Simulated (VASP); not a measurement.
# BaZrO3 (Pm-3m) in VASP: a series of runs

Runs on BaZrO3. Level: PBEsol. Tasks: single point.

All numbers are computed with VASP 6.6.1; they aren't measurements. Logs are shortened: lines on timing, memory, paths and dates and some standing lists are left out, and cuts for length are marked.

## 1. The cell of the first run

It takes space group Pm-3m (No. 221, cubic). Conventional cell: a = 4.181 Å, b = 4.181 Å, c = 4.181 Å, α = 90.00°, β = 90.00°, γ = 90.00°. Ba (site symmetry m-3m) has 12 O at 2.96 Å and 8 Zr at 3.62 Å within 3.9 Å. Within 2.8 Å of Zr (site symmetry m-3m) lie 6 O at 2.09 Å. Within 2.8 Å of O (site symmetry 4/mmm) lie 2 Zr at 2.09 Å.

## 2. Single point, PBEsol

The input, INCAR:

```
SYSTEM = BaZrO3
PREC = Accurate
ENCUT = 1340
EDIFF = 1E-6
ISMEAR = 0
SIGMA = 0.02
LREAL = .False.
LASPH = .True.
NELM = 120
ALGO = Normal
ISIF = 2
LWAVE = .False.
LCHARG = .True.
GGA = PS
LELF = .True.
LVHAR = .True.
NBANDS = 28
GGA_COMPAT = .False.
```

The input, KPOINTS:

```
Automatic mesh
0
Gamma
  6 6 6
  0 0 0
```

The input, POSCAR:

```
BaZrO3
1.0
    4.1806569797      0.0000000000      0.0000000000
    0.0000000000      4.1806569797      0.0000000000
    0.0000000000      0.0000000000      4.1806569797
Ba Zr O
1 1 3
Direct
    0.0000000000      0.0000000000      0.0000000000
    0.5000000000      0.5000000000      0.5000000000
    0.5000000000      0.0000000000      0.5000000000
    0.5000000000      0.5000000000      0.0000000000
    0.0000000000      0.5000000000      0.5000000000
```

Potentials or basis: VASP PAW PBE potentials, release 64 (Ba_sv, Zr_sv, O_h).

Launch:

```bash
cat potpaw_PBE.64/Ba_sv/POTCAR potpaw_PBE.64/Zr_sv/POTCAR potpaw_PBE.64/O_h/POTCAR > POTCAR
mpirun -np 1 vasp_std > vasp.out
```

OUTCAR:

```text
SYSTEM = BaZrO3
   PREC = Accurate
   ENCUT = 1340
   EDIFF = 1E-6
   ISMEAR = 0
   LREAL = .False.
   LASPH = .True.
   NELM = 120
   ISIF = 2
   GGA = PS

 ion  position               nearest neighbor table
   1  0.000  0.000  0.000-   3 2.96   4 2.96   5 2.96   3 2.96   5 2.96   4 2.96   5 2.96   5 2.96
                             3 2.96   4 2.96   3 2.96   4 2.96   2 3.62   2 3.62   2 3.62   2 3.62
   2  0.500  0.500  0.500-   3 2.09   4 2.09   5 2.09   4 2.09   3 2.09   5 2.09   1 3.62   1 3.62
                             1 3.62   1 3.62   1 3.62   1 3.62   1 3.62   1 3.62
   3  0.500  0.000  0.500-   2 2.09   2 2.09   1 2.96   1 2.96   1 2.96   1 2.96
   4  0.500  0.500  0.000-   2 2.09   2 2.09   1 2.96   1 2.96   1 2.96   1 2.96
   5  0.000  0.500  0.500-   2 2.09   2 2.09   1 2.96   1 2.96   1 2.96   1 2.96

  LATTYP: Found a simple cubic cell.
 ALAT       =     4.1806569797

  Lattice vectors:

 A1 = (   4.1806569797,   0.0000000000,   0.0000000000)
 A2 = (   0.0000000000,   4.1806569797,   0.0000000000)
 A3 = (   0.0000000000,   0.0000000000,   4.1806569797)

Analysis of symmetry for initial positions (statically):
=====================================================================
 Subroutine PRICEL returns:
 Original cell was already a primitive cell.

 Routine SETGRP: Setting up the symmetry group for a
 simple cubic supercell.

 Subroutine GETGRP returns: Found 48 space group operations
 (whereof 48 operations were pure point group operations)
 out of a pool of 48 trial point group operations.

The static configuration has the point symmetry O_h .

Analysis of symmetry for dynamics (positions and initial velocities):
=====================================================================
 Subroutine PRICEL returns:
 Original cell was already a primitive cell.

 Routine SETGRP: Setting up the symmetry group for a
 simple cubic supercell.

 Subroutine GETGRP returns: Found 48 space group operations
 (whereof 48 operations were pure point group operations)
 out of a pool of 48 trial point group operations.

The dynamic configuration has the point symmetry O_h .

 Subroutine INISYM returns: Found 48 space group operations
 (whereof 48 operations are pure point group operations),
 and found     1 'primitive' translations

----------------------------------------------------------------------------------------

                                     Primitive cell

  volume of cell :      73.0691

  direct lattice vectors                    reciprocal lattice vectors
     4.180656980  0.000000000  0.000000000     0.239196855  0.000000000  0.000000000
     0.000000000  4.180656980  0.000000000     0.000000000  0.239196855  0.000000000
     0.000000000  0.000000000  4.180656980     0.000000000  0.000000000  0.239196855

  length of vectors
     4.180656980  4.180656980  4.180656980     0.239196855  0.239196855  0.239196855

  position of ions in fractional coordinates (direct lattice)
     0.000000000  0.000000000  0.000000000
     0.500000000  0.500000000  0.500000000
     0.500000000  0.000000000  0.500000000
     0.500000000  0.500000000  0.000000000
     0.000000000  0.500000000  0.500000000

  ion indices of the primitive-cell ions
   primitive index   ion index
                 1           1
                 2           2
                 3           3
                 4           4
                 5           5

----------------------------------------------------------------------------------------

 KPOINTS: Automatic mesh

Automatic generation of k-mesh.
 Grid dimensions read from file:
 generate k-points for:    6    6    6

 Generating k-lattice:

  Cartesian coordinates                     Fractional coordinates (reciprocal lattice)
     0.039866142  0.000000000  0.000000000     0.166666667  0.000000000  0.000000000
     0.000000000  0.039866142  0.000000000     0.000000000  0.166666667  0.000000000
     0.000000000  0.000000000  0.039866142     0.000000000  0.000000000  0.166666667

  Length of vectors
     0.039866142  0.039866142  0.039866142

  Shift w.r.t. Gamma in fractional coordinates (k-lattice)
     0.000000000  0.000000000  0.000000000

 Subroutine IBZKPT returns following result:
 ===========================================

 Found     20 irreducible k-points:

 Following reciprocal coordinates:
            Coordinates               Weight
  0.000000  0.000000  0.000000      1.000000
  0.166667  0.000000  0.000000      6.000000
  0.333333  0.000000  0.000000      6.000000
  0.500000  0.000000  0.000000      3.000000
  0.166667  0.166667  0.000000     12.000000
  0.333333  0.166667  0.000000     24.000000
[... 12 lines left out ...]
  0.500000  0.500000  0.333333      6.000000
  0.500000  0.500000  0.500000      1.000000
   k-points           NKPTS =     20   k-points in BZ     NKDIM =     20   number of bands    NBANDS=     28
   number of dos      NEDOS =    301   number of ions     NIONS =      5
   total plane-waves  NPLWV = 125000
   dimension x,y,z NGX =    50 NGY =   50 NGZ =   50
   dimension x,y,z NGXF=   100 NGYF=  100 NGZF=  100
   ions per type =               1   1   3
   NGX,Y,Z   is equivalent  to a cutoff of  19.88, 19.88, 19.88 a.u.
   NGXF,Y,Z  is equivalent  to a cutoff of  39.77, 39.77, 39.77 a.u.
 SYSTEM =  BaZrO3
   PREC   = accura    normal or accurate (medium, high low for compatibility)
   ISTART =      0    job   : 0-new  1-cont  2-samecut
   ICHARG =      2    charge: 1-file 2-atom 10-const
   ISPIN  =      1    spin polarized calculation?
   LNONCOLLINEAR =      F non collinear calculations
   LSORBIT =      F    spin-orbit coupling
   LASPH  =      T    aspherical Exc in radial PAW
   ENCUT  = 1340.0 eV  98.49 Ry    9.92 a.u.  12.48 12.48 12.48*2*pi/ulx,y,z
   NELM   =    120;   NELMIN=  2; NELMDL= -5     # of ELM steps
   EDIFF  = 0.1E-05   stopping-criterion for ELM
   LREAL  =      F    real-space projection
   EDIFFG = 0.1E-04   stopping-criterion for IOM
   NSW    =      0    number of steps for IOM
   IBRION =     -1    ionic relax: 0-MD 1-quasi-New 2-CG
   NFREE  =      0    steps in history (QN), initial steepest desc. (CG)
   ISIF   =      2    stress and relaxation
   ISYM   =      2    0-nonsym 1-usesym 2-fastsym
   POTIM  = 0.5000    time-step for ionic-motion
   TEBEG  =    0.0;   TEEND  =   0.0 temperature during run
   PSTRESS=    0.0 pullay stress
   NELECT =      40.0000    total number of electrons
   NUPDOWN=      -1.0000    fix difference up-down
   EMIN   =  10.00;   EMAX   =-10.00  energy-range for DOS
   EFERMI =   0.00;   METHOD = LEGACY
   ISMEAR =     0;   SIGMA  =   0.02  broadening in eV -4-tet -1-fermi 0-gaus
   EFERMI_NEDOS =   21; number of points for ismear=-14 and -15
   IALGO  =     38    algorithm
   IMIX   =      4    mixing-type and parameters
     AMIX     =   0.40;   BMIX     =  1.00
     AMIX_MAG =   1.60;   BMIX_MAG =  1.00
  volume/ion in A,a.u.               =      14.61        98.62
  Fermi-wavevector in a.u.,A,eV,Ry     =   1.339215  2.530749 24.402004  1.793497
  Thomas-Fermi vector in A             =   2.467624
   LORBIT       =      0    0 simple, 1 ext, 2 COOP (PROOUT), +10 PAW based schemes
   GGA     = PS    functional components
   LHFCALC =     F    Hartree Fock is set to
   AEXX    =    0.0000 exact exchange contribution
   IVDW    =     0    specifies the selected vdW correction
   LEPSILON=     F    determine dielectric tensor
   LRPA    =     F    only Hartree local field effects (RPA)
 non-spin polarized calculation
 Gauss-broadening in eV      SIGMA  =   0.02
  energy-cutoff  :     1340.00
  volume of cell :       73.07
 maximum number of plane-waves:      8217
 NGX is ok and might be reduce to    50
   NGX = 25   NGY = 25   NGZ = 25

 number of electron      40.0000000 magnetization

 Free energy of the ion-electron system (eV)
  ---------------------------------------------------
  ext. energy  EPLUGINS =         0.00000000
  ---------------------------------------------------
  free energy    TOTEN  =       -43.64171349 eV

  energy without entropy =      -43.64171349  energy(sigma->0) =      -43.64171349

 E-fermi :   4.2523     XC(G=0): -11.0644

 val. band max:        4.0011352756   @ k =   0.5000   0.5000   0.5000
 cond. band min:       7.1284704459   @ k =   0.0000   0.0000   0.0000
 fundamental gap:      3.1273351703
 Fermi energy:         4.2523106512

 k-point     1 :       0.0000    0.0000    0.0000
  band No.  band energies     occupation
      1     -42.8228      2.00000
      2     -21.2136      2.00000
      3     -21.0441      2.00000
      4     -21.0441      2.00000
      5     -21.0441      2.00000
      6     -12.2967      2.00000
[... 20 lines left out ...]
     27      11.5534      0.00000
     28      11.5534      0.00000

 k-point     2 :       0.1667    0.0000    0.0000
  band No.  band energies     occupation
      1     -42.8219      2.00000
      2     -21.2866      2.00000
      3     -21.0422      2.00000
      4     -21.0422      2.00000
      5     -21.0219      2.00000
      6     -12.3066      2.00000
[... 20 lines left out ...]
     27      11.5547      0.00000
     28      12.2251      0.00000

 k-point     3 :       0.3333    0.0000    0.0000
  band No.  band energies     occupation
      1     -42.8202      2.00000
      2     -21.4176      2.00000
      3     -21.0384      2.00000
      4     -21.0384      2.00000
      5     -20.9868      2.00000
      6     -12.4204      2.00000
[... 20 lines left out ...]
     27      11.6021      0.00000
     28      11.7991      0.00000

 k-point     4 :       0.5000    0.0000    0.0000
  band No.  band energies     occupation
      1     -42.8193      2.00000
      2     -21.4791      2.00000
      3     -21.0365      2.00000
      4     -21.0365      2.00000
      5     -20.9707      2.00000
      6     -12.4841      2.00000
[... 20 lines left out ...]
     27      11.5378      0.00000
     28      12.5458      0.00000

 k-point     5 :       0.1667    0.1667    0.0000
  band No.  band energies     occupation
      1     -42.8211      2.00000
      2     -21.3041      2.00000
      3     -21.1106      2.00000
      4     -21.0403      2.00000
      5     -20.9878      2.00000
      6     -12.2558      2.00000
[... 20 lines left out ...]
     27      11.9884      0.00000
     28      12.1483      0.00000

 k-point     6 :       0.3333    0.1667    0.0000
  band No.  band energies     occupation
      1     -42.8193      2.00000
      2     -21.3909      2.00000
      3     -21.1228      2.00000
      4     -21.0367      2.00000
      5     -20.9863      2.00000
      6     -12.3028      2.00000
[... 339 lines left out ...]
      5     -21.0552      2.00000
      6     -11.4907      2.00000
[... 20 lines left out ...]
     27      12.3072      0.00000
     28      12.3072      0.00000

 k-point    18 :       0.5000    0.3333    0.3333
  band No.  band energies     occupation
      1     -42.8141      2.00000
      2     -21.3114      2.00000
      3     -21.2308      2.00000
      4     -21.2286      2.00000
      5     -21.0768      2.00000
      6     -11.4292      2.00000
[... 20 lines left out ...]
     27      12.2816      0.00000
     28      12.9939      0.00000

 k-point    19 :       0.5000    0.5000    0.3333
  band No.  band energies     occupation
      1     -42.8132      2.00000
      2     -21.2920      2.00000
      3     -21.2920      2.00000
      4     -21.2273      2.00000
      5     -21.0846      2.00000
      6     -11.3280      2.00000
[... 20 lines left out ...]
     27      12.5527      0.00000
     28      13.3462      0.00000

 k-point    20 :       0.5000    0.5000    0.5000
  band No.  band energies     occupation
      1     -42.8123      2.00000
      2     -21.2894      2.00000
      3     -21.2894      2.00000
      4     -21.2894      2.00000
      5     -21.0749      2.00000
      6     -11.0303      2.00000
[... 20 lines left out ...]
     27      13.2200      0.00000
     28      13.2200      0.00000

------------------------ aborting loop because EDIFF is reached ----------------------------------------

  FORCE on cell =-STRESS in cart. coord.  units (eV):
  Direction    XX          YY          ZZ          XY          YZ          ZX
  --------------------------------------------------------------------------------------
  -------------------------------------------------------------------------------------
  Total        0.4776171      0.4776171      0.4776171      0.0000000     -0.0000000      0.0000000
  in kB       10.4726571     10.4726571     10.4726571      0.0000000     -0.0000000      0.0000000
  external PRESSURE =      10.4726571 kB  Pullay stress =       0.0000000 kB

 VOLUME and BASIS-vectors are now :
 -----------------------------------------------------------------------------
  energy-cutoff  :     1340.00
  volume of cell :       73.07
      direct lattice vectors                 reciprocal lattice vectors
     4.180656980  0.000000000  0.000000000     0.239196855  0.000000000  0.000000000
     0.000000000  4.180656980  0.000000000     0.000000000  0.239196855  0.000000000
     0.000000000  0.000000000  4.180656980     0.000000000  0.000000000  0.239196855

 POSITION                                       TOTAL-FORCE (eV/Angst)
 -----------------------------------------------------------------------------------
      0.00000      0.00000      0.00000         0.000000      0.000000      0.000000
      2.09033      2.09033      2.09033         0.000000      0.000000      0.000000
      2.09033      0.00000      2.09033         0.000000      0.000000      0.000000
      2.09033      2.09033      0.00000         0.000000      0.000000      0.000000
      0.00000      2.09033      2.09033         0.000000      0.000000      0.000000
 -----------------------------------------------------------------------------------
    total drift:                                0.000000     -0.000000      0.000000

  FREE ENERGIE OF THE ION-ELECTRON SYSTEM (eV)
  ---------------------------------------------------
  free  energy   TOTEN  =       -43.6417134886 eV

  energy  without entropy=      -43.6417134886  energy(sigma->0) =      -43.64171349
```

Run time: 4.7 min. Hardware: 1 thread of AMD EPYC 7R43 (Zen 3), shared host; peak memory 0.39 GiB.

Results:

```yaml
Free_energy: -43.6417 eV
Pressure: 1.0 GPa
Band_gap_on_the_k_mesh: 3.13 eV (least direct gap 3.34 eV)
```

Caveat: the PAW data sets were made with another functional, which shifts forces and pressure a little; spin-orbit coupling is left out, which moves the levels of the heavy elements.

(Continued in part 2 of 2.)
